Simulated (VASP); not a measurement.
Runs of VASP 6.6.1 on SrGaSnH. The structure is that of space group P3m1 (No. 156), or close to it. The cells are those of the table. 

```csv
task,cell,cutoff (eV),gap on the mesh (eV),pressure (GPa),largest force (eV/Å)
electric field gradients,"a = 4.498, b = 4.498, c = 5.208 Å, angles 90.0, 90.0, 120.0°, 4 atoms",400,0.45,-4.4,0.11
electric field gradients,"a = 4.453, b = 4.453, c = 5.156 Å, angles 90.0, 90.0, 120.0°, 4 atoms",400,(c),-3.3,0.07
electric field gradients,"a = 4.542, b = 4.542, c = 5.260 Å, angles 90.0, 90.0, 120.0°, 4 atoms",400,0.40,(a),0.14
single point,"a = 4.498, b = 4.498, c = 5.208 Å, angles 90.0, 90.0, 120.0°, 4 atoms",500,0.45,-4.2,0.11
electric field gradients,"a = 4.391, b = 4.391, c = 5.085 Å, angles 90.0, 90.0, 120.0°, 4 atoms",400,0.55,(b),0.10
```

Alike in all rows: level LDA; potentials or basis VASP PAW LDA potentials, release 64 (Sr_sv, Ga_d, Sn_d, H); no spin polarisation; k mesh 7 × 7 × 5; smearing fermi-dirac 0.03 eV.

Question: Fill in the values left out.

Answer: (a) -5.3; (b) -1.4; (c) 0.49.

Caveats: spin-orbit coupling is left out, which moves the levels of the heavy elements; the cell stands under tension (at least some runs).

A k mesh can miss the band edges, and the runs leave out spin-orbit coupling on Ga, Sn, Sr.

Timing: 5 timed runs behind this (inputs of 4 atoms) took 34 s to 1.9 min of wall time each (median 66 s), on one MPI rank of Intel Xeon (Emerald Rapids) or Intel Xeon 8481C. Among them: LDA single point, 1.9 min. Launch command: `mpirun -np 1 vasp_std > vasp.out`. The hosts were shared, so the times are rough.
